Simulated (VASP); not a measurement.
# AlN (P6_3mc) in VASP: a series of runs, part 2 of 2

VASP 6.6.1. Earlier steps stand in the parts before.

### 3 Dielectric tensor, r2SCAN

This run uses another cell than the first one, of 10.42 Å³/atom.

INCAR

```
ALGO     = Normal         # electronic algorithm
EDIFF    = 1E-8           # SCF threshold, eV
ENCUT    = 520            # plane-wave cutoff, eV
ISIF     = 2              # what is computed and relaxed
ISMEAR   = 0              # smearing method
LASPH    = True           # aspherical terms in the spheres
LCALCEPS = True         
LCHARG   = False          # write CHGCAR
LMIXTAU  = True         
LREAL    = False          # projectors in reciprocal space
LWAVE    = False          # write WAVECAR
METAGGA  = R2SCAN         # meta-GGA
NELM     = 60             # most SCF steps
PREC     = Accurate       # precision mode
SIGMA    = 0.01           # smearing width, eV
```

KPOINTS

```
k-points
0
Gamma
  9 9 2
```

POSCAR

```
AlN
1.0
    3.0971630264      0.0000000000      0.0000000000
   -1.5485815132      2.6822218605      0.0000000000
    0.0000000000      0.0000000000     10.0339432529
Al N
4 4
Direct
    0.0000000000      0.0000000000     -0.0012654039
    0.3333333333      0.6666666667      0.2498392880
    0.0000000000      0.0000000000      0.4987345961
    0.6666666667      0.3333333333      0.7498392880
    0.0000000000      0.0000000000      0.1882105907
    0.3333333333      0.6666666667      0.4382155251
    0.0000000000      0.0000000000      0.6882105907
    0.6666666667      0.3333333333      0.9382155251
```

Potentials or basis: VASP PAW PBE potentials, release 64 (Al, N).

Command:

```
$ cat potpaw_PBE.64/Al/POTCAR potpaw_PBE.64/N/POTCAR > POTCAR
$ mpirun -np 1 vasp_std > vasp.out
```

OUTCAR:

```text
EDIFF = 1E-8
   ENCUT = 520
   ISIF = 2
   ISMEAR = 0
   LASPH = True
   LREAL = False
   METAGGA = R2SCAN
   NELM = 60
   PREC = Accurate

 ion  position               nearest neighbor table
   1  0.000  0.000  0.999-   8 1.89   8 1.89   8 1.89   5 1.90   4 3.07   4 3.07   4 3.07   2 3.09
                             2 3.09   2 3.09
   2  0.333  0.667  0.250-   6 1.89   5 1.89   5 1.89   5 1.89   3 3.07   3 3.07   3 3.07   1 3.09
                             1 3.09   1 3.09
   3  0.000  0.000  0.499-   6 1.89   6 1.89   6 1.89   7 1.90   2 3.07   2 3.07   2 3.07   4 3.09
                             4 3.09   4 3.09
   4  0.667  0.333  0.750-   8 1.89   7 1.89   7 1.89   7 1.89   1 3.07   1 3.07   1 3.07   3 3.09
                             3 3.09   3 3.09
   5  0.000  0.000  0.188-   2 1.89   2 1.89   2 1.89   1 1.90
   6  0.333  0.667  0.438-   3 1.89   3 1.89   3 1.89   2 1.89
   7  0.000  0.000  0.688-   4 1.89   4 1.89   4 1.89   3 1.90
   8  0.667  0.333  0.938-   1 1.89   1 1.89   1 1.89   4 1.89

  LATTYP: Found a hexagonal cell.
 ALAT       =     3.0971630264
 C/A-ratio  =     3.2397207274

  Lattice vectors:

 A1 = (   3.0971630264,   0.0000000000,   0.0000000000)
 A2 = (  -1.5485815132,   2.6822218605,   0.0000000000)
 A3 = (   0.0000000000,   0.0000000000,  10.0339432529)

Analysis of symmetry for initial positions (statically):
=====================================================================
 Subroutine PRICEL returns:
 Original cell was already a primitive cell.

 Routine SETGRP: Setting up the symmetry group for a
 hexagonal supercell.

 Subroutine GETGRP returns: Found 12 space group operations
 (whereof  6 operations were pure point group operations)
 out of a pool of 24 trial point group operations.

The static configuration has the point symmetry C_3v.
 The point group associated with its full space group is C_6v.

Analysis of symmetry for dynamics (positions and initial velocities):
[... 779 lines left out ...]

 PIEZOELECTRIC TENSOR (including local field effects) (C/m^2)
          XX          YY          ZZ          XY          YZ          ZX
  --------------------------------------------------------------------------------
  x     0.00000     0.00000     0.00000     0.00000     0.00000     0.34256
  y    -0.00000     0.00000     0.00000     0.00000     0.34256    -0.00000
  z     0.30553     0.30553    -0.55360     0.00000     0.00000     0.00000

 BORN EFFECTIVE CHARGES (including local field effects) (in |e|, cummulative output)
 ---------------------------------------------------------------------------------
 ion    1
    1     2.49638     0.00000     0.00000
    2     0.00000     2.49638     0.00000
    3    -0.00000     0.00000     2.69371
 ion    2
    1     2.52319    -0.00000     0.00000
    2     0.00000     2.52319     0.00000
    3     0.00000     0.00000     2.47518
 ion    3
    1     2.49638     0.00000     0.00000
    2     0.00000     2.49638     0.00000
    3     0.00000    -0.00000     2.69371
 ion    4
    1     2.52319    -0.00000     0.00000
    2     0.00000     2.52319     0.00000
    3     0.00000     0.00000     2.47518
 ion    5
    1    -2.50118     0.00000     0.00000
    2     0.00000    -2.50118     0.00000
    3     0.00000    -0.00000    -2.60176
 ion    6
    1    -2.51839    -0.00000     0.00000
    2     0.00000    -2.51839     0.00000
    3     0.00000    -0.00000    -2.56714
 ion    7
    1    -2.50118     0.00000     0.00000
    2     0.00000    -2.50118     0.00000
    3     0.00000     0.00000    -2.60176
 ion    8
    1    -2.51839     0.00000     0.00000
    2     0.00000    -2.51839    -0.00000
    3    -0.00000     0.00000    -2.56714

  FORCE on cell =-STRESS in cart. coord.  units (eV):
  Direction    XX          YY          ZZ          XY          YZ          ZX
  --------------------------------------------------------------------------------------
  -------------------------------------------------------------------------------------
  Total       -0.2040836     -0.2040836     -0.1951404      0.0000000     -0.0000000      0.0000000
  in kB       -3.9227287     -3.9227287     -3.7508295      0.0000000     -0.0000000      0.0000000
  external PRESSURE =      -3.8654289 kB  Pullay stress =       0.0000000 kB

 VOLUME and BASIS-vectors are now :
 -----------------------------------------------------------------------------
  energy-cutoff  :      520.00
  volume of cell :       83.35
      direct lattice vectors                 reciprocal lattice vectors
     3.097163026  0.000000000  0.000000000     0.322876126  0.186412618  0.000000000
    -1.548581513  2.682221860  0.000000000     0.000000000  0.372825237  0.000000000
     0.000000000  0.000000000 10.033943253     0.000000000  0.000000000  0.099661716

 POSITION                                       TOTAL-FORCE (eV/Angst)
 -----------------------------------------------------------------------------------
      0.00000      0.00000     10.02125         0.000000      0.000000     -0.000247
     -0.00000      1.78815      2.50687        -0.000000     -0.000000     -0.004053
      0.00000      0.00000      5.00427        -0.000000      0.000000     -0.000247
      1.54858      0.89407      7.52384         0.000000      0.000000     -0.004053
      0.00000      0.00000      1.88849        -0.000000      0.000000      0.002245
     -0.00000      1.78815      4.39703        -0.000000      0.000000      0.002055
      0.00000      0.00000      6.90547         0.000000      0.000000      0.002245
      1.54858      0.89407      9.41400         0.000000      0.000000      0.002055
 -----------------------------------------------------------------------------------
    total drift:                               -0.000000     -0.000000     -0.039783

  FREE ENERGIE OF THE ION-ELECTRON SYSTEM (eV)
  ---------------------------------------------------
  free  energy   TOTEN  =       -76.8091359226 eV

  energy  without entropy=      -76.8091359226  energy(sigma->0) =      -76.80913592
```

OSZICAR:

```text
N       E                     dE             d eps       ncg     rms          rms(c)
DAV:   1     0.109849453500E+03    0.10985E+03   -0.15387E+04  1024   0.139E+03
DAV:   2    -0.835465719022E+02   -0.19340E+03   -0.18439E+03  1459   0.276E+02
DAV:   3    -0.940203761144E+02   -0.10474E+02   -0.10421E+02  1243   0.703E+01
[... 13 lines left out ...]
DMP:  11    -0.768091358606E+02   -0.58461E-07   -0.46320E-07  1050   0.915E-07   0.467E-07
DMP:  12    -0.768091358870E+02   -0.26428E-07   -0.25972E-07  1050   0.541E-07   0.208E-07
DMP:  13    -0.768091359040E+02   -0.16984E-07   -0.14268E-07  1050   0.273E-07   0.162E-07
DMP:  14    -0.768091359153E+02   -0.11274E-07   -0.62084E-08  1050   0.119E-07   0.689E-08
DMP:  15    -0.768091359226E+02   -0.73485E-08   -0.27425E-08  1050   0.632E-08   0.102E-08
   1 F= -.76809136E+02 E0= -.76809136E+02  d E =-.106648E-15
```

stdout:

```text
POSCAR found type information on POSCAR AlN
 POSCAR found :  2 types and       8 ions
 scaLAPACK will be used
 -----------------------------------------------------------------------------
|                                                                             |
[... 107 lines left out ...]
 p_tot=( -0.101E-08 -0.121E-08  0.274E+02 )
dp_tot=(  0.291E-07 -0.389E-07  0.151E-01 )  diag[e(oo)]=(    ---      ---    4.28617 )
 p_tot=( -0.109E-08 -0.110E-08  0.274E+02 )
dp_tot=(  0.290E-07 -0.388E-07  0.151E-01 )  diag[e(oo)]=(    ---      ---    4.28467 )
 final diagonalization full
 p_tot=( -0.110E-08 -0.104E-08  0.274E+02 )
dp_tot=(  0.290E-07 -0.388E-07  0.151E-01 )  diag[e(oo)]=(    ---      ---    4.28465 )
```

Run time: 31 min. Hardware: 1 thread of Intel Xeon 6975P-C (Granite Rapids), shared host; peak memory 0.65 GiB.

Results:

```
Band gap on the k mesh                  : 4.79 eV (least direct gap 4.90 eV)
Electronic dielectric tensor (diagonal) : 4.19, 4.19, 4.28
Born charges (mean of the diagonal)     : Al +2.56, +2.51 (each value once); N -2.53 e
```

Electronic dielectric tensor:
```
4.19 0.00 0.00
0.00 4.19 0.00
0.00 0.00 4.28
```

Born effective charge tensors (e):
atom 1, Al
```
2.50 0.00 0.00
0.00 2.50 0.00
0.00 0.00 2.69
```
atom 2, Al
```
2.52 0.00 0.00
0.00 2.52 0.00
0.00 0.00 2.48
```
atom 3, Al
```
2.50 0.00 0.00
0.00 2.50 0.00
0.00 0.00 2.69
```
atom 4, Al
```
2.52 0.00 0.00
0.00 2.52 0.00
0.00 0.00 2.48
```
atom 5, N
```
-2.50  0.00  0.00
 0.00 -2.50  0.00
 0.00  0.00 -2.60
```
atom 6, N
```
-2.52  0.00  0.00
 0.00 -2.52  0.00
 0.00  0.00 -2.57
```
atom 7, N
```
-2.50  0.00  0.00
 0.00 -2.50  0.00
 0.00  0.00 -2.60
```
atom 8, N
```
-2.52  0.00  0.00
 0.00 -2.52  0.00
 0.00  0.00 -2.57
```

Dipole moments of the cell (e·Å, modulo the quantum): ionic 0.000, 0.000, 27.651; electronic 0.000, 0.000, -0.250

Caveat: the PAW data sets were made with another functional, which shifts forces and pressure a little.

### 4 Dielectric tensor, PBE

This run uses another cell than the first one, of 10.42 Å³/atom.

INCAR

```
SYSTEM = AlN
  PREC = Accurate
  ENCUT = 520
  EDIFF = 1E-8
  ISMEAR = 0
  SIGMA = 0.01
  LREAL = .False.
  LASPH = .True.
  NELM = 80
  ALGO = Normal
  ISIF = 2
  LWAVE = .False.
  LCHARG = .False.
  GGA = PE
  LEPSILON = .True.
```

KPOINTS

```
Automatic mesh
0
Gamma
  9 9 2
  0 0 0
```

POSCAR is that of step 3.

Potentials or basis: VASP PAW PBE potentials, release 64 (Al, N).

Command:

```
$ cat potpaw_PBE.64/Al/POTCAR potpaw_PBE.64/N/POTCAR > POTCAR
$ mpirun -np 1 vasp_std > vasp.out
```

OUTCAR:

```text
SYSTEM = AlN
   PREC = Accurate
   ENCUT = 520
   EDIFF = 1E-8
   ISMEAR = 0
   LREAL = .False.
   LASPH = .True.
   NELM = 80
   ISIF = 2
   GGA = PE
   LEPSILON = .True.

 ion  position               nearest neighbor table
   1  0.000  0.000  0.999-   8 1.89   8 1.89   8 1.89   5 1.90   4 3.07   4 3.07   4 3.07   2 3.09
                             2 3.09   2 3.09
   2  0.333  0.667  0.250-   6 1.89   5 1.89   5 1.89   5 1.89   3 3.07   3 3.07   3 3.07   1 3.09
                             1 3.09   1 3.09
   3  0.000  0.000  0.499-   6 1.89   6 1.89   6 1.89   7 1.90   2 3.07   2 3.07   2 3.07   4 3.09
                             4 3.09   4 3.09
   4  0.667  0.333  0.750-   8 1.89   7 1.89   7 1.89   7 1.89   1 3.07   1 3.07   1 3.07   3 3.09
                             3 3.09   3 3.09
   5  0.000  0.000  0.188-   2 1.89   2 1.89   2 1.89   1 1.90
   6  0.333  0.667  0.438-   3 1.89   3 1.89   3 1.89   2 1.89
   7  0.000  0.000  0.688-   4 1.89   4 1.89   4 1.89   3 1.90
   8  0.667  0.333  0.938-   1 1.89   1 1.89   1 1.89   4 1.89
[... 867 lines left out ...]
  z     1.63380     1.63380    -2.96599     0.00000     0.00000     0.00000

 PIEZOELECTRIC TENSOR (including local field effects)  for field in x, y, z        (C/m^2)
          XX          YY          ZZ          XY          YZ          ZX
  --------------------------------------------------------------------------------
  x     0.00000     0.00000     0.00000     0.00000     0.00000     0.35277
  y     0.00000     0.00000    -0.00000     0.00000     0.35277     0.00000
  z     0.31404     0.31404    -0.57010     0.00000     0.00000     0.00000

 BORN EFFECTIVE CHARGES (including local field effects) (in |e|, cummulative output)
 ---------------------------------------------------------------------------------
 ion    1
    1     2.51089     0.00000    -0.00000
    2     0.00000     2.51089     0.00000
    3     0.00000     0.00000     2.70729
 ion    2
    1     2.53783     0.00000     0.00000
    2     0.00000     2.53783     0.00000
    3     0.00000     0.00000     2.49120
 ion    3
    1     2.51089     0.00000    -0.00000
    2     0.00000     2.51089     0.00000
    3     0.00000    -0.00000     2.70729
 ion    4
    1     2.53783     0.00000     0.00000
    2     0.00000     2.53783     0.00000
    3     0.00000     0.00000     2.49120
 ion    5
    1    -2.51349     0.00000     0.00000
    2     0.00000    -2.51349     0.00000
    3     0.00000    -0.00000    -2.62138
 ion    6
    1    -2.53524     0.00000     0.00000
    2     0.00000    -2.53524     0.00000
    3     0.00000     0.00000    -2.57711
 ion    7
    1    -2.51349     0.00000     0.00000
    2     0.00000    -2.51349     0.00000
    3     0.00000    -0.00000    -2.62138
 ion    8
    1    -2.53524     0.00000     0.00000
    2     0.00000    -2.53524     0.00000
    3    -0.00000     0.00000    -2.57711
```

OSZICAR:

```text
N       E                     dE             d eps       ncg     rms          rms(c)
DAV:   1     0.128361924284E+03    0.12836E+03   -0.14889E+04  1024   0.134E+03
DAV:   2    -0.587016685787E+02   -0.18706E+03   -0.17844E+03  1462   0.265E+02
[... 12 lines left out ...]
RMM:   6    -0.921613828508E+00   -0.12817E-02   -0.28123E-05  1802   0.345E-02    0.926E-03
RMM:   7    -0.922083639841E+00   -0.46981E-03   -0.22417E-06  1799   0.106E-02    0.302E-03
RMM:   8    -0.922360632573E+00   -0.27699E-03   -0.52631E-07  1786   0.522E-03    0.306E-04
RMM:   9    -0.922366464614E+00   -0.58320E-05   -0.29198E-08  1829   0.709E-04    0.148E-04
RMM:  10    -0.922367582241E+00   -0.11176E-05   -0.95545E-08  1662   0.253E-04    0.445E-05
RMM:  11    -0.922366250017E+00    0.13322E-05    0.47163E-08  1201   0.924E-05    0.124E-05
RMM:  12    -0.922366262932E+00   -0.12916E-07   -0.13160E-08   913   0.672E-05    0.356E-06
```

stdout:

```text
POSCAR found type information on POSCAR AlN
 POSCAR found :  2 types and       8 ions
 scaLAPACK will be used
 LDA part: xc-table for (Slater+PW92), standard interpolation
 POSCAR, INCAR and KPOINTS ok, starting setup
 FFT: planning ... GRIDC
 FFT: planning ... GRID_SOFT
 FFT: planning ... GRID
 WAVECAR not read
 entering main loop
 Linear response reoptimize wavefunctions to high precision
 Linear response G [H, r] |phi>, progress :
  Direction:   1
 Linear response G [H, r] |phi>, progress :
  Direction:   2
 Linear response G [H, r] |phi>, progress :
  Direction:   3
 Linear response to external field (no local field effect), progress :
  Direction:   1
 dielectric tensor                  component  1 :     4.061    -0.989    -0.000
 Linear response to external field (no local field effect), progress :
  Direction:   2
 dielectric tensor                  component  2 :    -0.989     5.253     0.000
 Linear response to external field (no local field effect), progress :
  Direction:   3
 dielectric tensor                  component  3 :     0.000    -0.000     4.783
 Linear response to external field, progress :
  Direction:   1
 dielectric tensor                  component  1 :     4.515    -0.505    -0.000
 Linear response to external field, progress :
  Direction:   2
 dielectric tensor                  component  2 :    -0.504     4.515    -0.000
 Linear response to external field, progress :
  Direction:   3
 dielectric tensor                  component  3 :     0.000    -0.000     4.648
 Born effective charges drift removed
```

Run time: 3.9 min. Hardware: 1 thread of AMD EPYC 9R45 (Zen 5), shared host; peak memory 0.35 GiB.

What came out:

| Item | Value |
| --- | --- |
| Band gap on the k mesh | 4.16 eV (least direct gap 4.21 eV) |
| Electronic dielectric tensor (diagonal) | 4.52, 4.52, 4.65 |
| Born charges (mean of the diagonal) | Al +2.58, +2.52 (each value once); N -2.55 e |

Electronic dielectric tensor:
```
4.52 0.00 0.00
0.00 4.52 0.00
0.00 0.00 4.65
```

Born effective charge tensors (e):
atom 1, Al
```
2.51 0.00 0.00
0.00 2.51 0.00
0.00 0.00 2.71
```
atom 2, Al
```
2.54 0.00 0.00
0.00 2.54 0.00
0.00 0.00 2.49
```
atom 3, Al
```
2.51 0.00 0.00
0.00 2.51 0.00
0.00 0.00 2.71
```
atom 4, Al
```
2.54 0.00 0.00
0.00 2.54 0.00
0.00 0.00 2.49
```
atom 5, N
```
-2.51  0.00  0.00
 0.00 -2.51  0.00
 0.00  0.00 -2.62
```
atom 6, N
```
-2.54  0.00  0.00
 0.00 -2.54  0.00
 0.00  0.00 -2.58
```
atom 7, N
```
-2.51  0.00  0.00
 0.00 -2.51  0.00
 0.00  0.00 -2.62
```
atom 8, N
```
-2.54  0.00  0.00
 0.00 -2.54  0.00
 0.00  0.00 -2.58
```

A k mesh can miss the band edges.

### 5 Summary

```tsv
task	level	cell	gap on the mesh (eV)
vibrations by perturbation theory	PBEsol	a = 3.103, b = 3.103, c = 10.049 Å, angles 90.0, 90.0, 120.0°, 8 atoms, atomic positions A	-
dielectric tensor	r2SCAN	a = 3.097, b = 3.097, c = 10.034 Å, angles 90.0, 90.0, 120.0°, 8 atoms, atomic positions B	4.79
dielectric tensor	PBE	a = 3.097, b = 3.097, c = 10.034 Å, angles 90.0, 90.0, 120.0°, 8 atoms, atomic positions B	4.16
```

Alike in all rows: potentials or basis VASP PAW PBE potentials, release 64 (Al, N); no spin polarisation; k mesh 9 × 9 × 2; cutoff (eV) 520; smearing gaussian 0.01 eV.

Caveats: the PAW data sets were made with another functional, which shifts forces and pressure a little (at least some runs).

Absolute energies hang on the potentials; compare differences alone.
